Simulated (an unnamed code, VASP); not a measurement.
**Ni: VASP beside the unnamed code**

```xyz
4
Lattice="3.5239 0.0000 0.0000 0.0000 3.5239 0.0000 0.0000 0.0000 3.5239" Properties=species:S:1:pos:R:3 pbc="T T T"
Ni    0.0000    0.0000    0.0000
Ni    1.7619    1.7619    0.0000
Ni    1.7619    0.0000    1.7619
Ni    0.0000    1.7619    1.7619
```

Alike in both runs: task single point; functional LDA; k mesh 9 × 9 × 9; occupations fermi-dirac, width 0.1 eV; non-collinear spin.

|  | VASP | unnamed code |
| --- | --- | --- |
| version | VASP 6.6.1 | unnamed code |
| potentials or method | VASP PAW LDA potentials, release 64 (Ni), cutoff 520 eV | all-electron LAPW, scalar-relativistic |

```csv
,VASP,unnamed code,unnamed code less VASP
net moment per atom (μB),0.58,0.60,+0.018
size of the moment on the site where the two differ most (μB),0.58,0.61,+0.022
```

LDA's correlation is that of Perdew and Zunger in VASP and of Perdew and Wang (1992) in the unnamed code. Site moments also hang on the region over which each program counts them. The unnamed code ran all-electron here, and VASP with PAW potentials.

Cost of the runs:

- unnamed code: 254 s of wall time on 2 threads of an Arm Neoverse V1, started by `dft run input.yaml --threads 2 --pin off --max-ram 6144MiB --backend cpu --events-out ev --progress --plain --runs-dir out`.

Each time is that of a single run on a shared host, so it is rough. A time includes anything else that the run computed. The unnamed code was a development build.
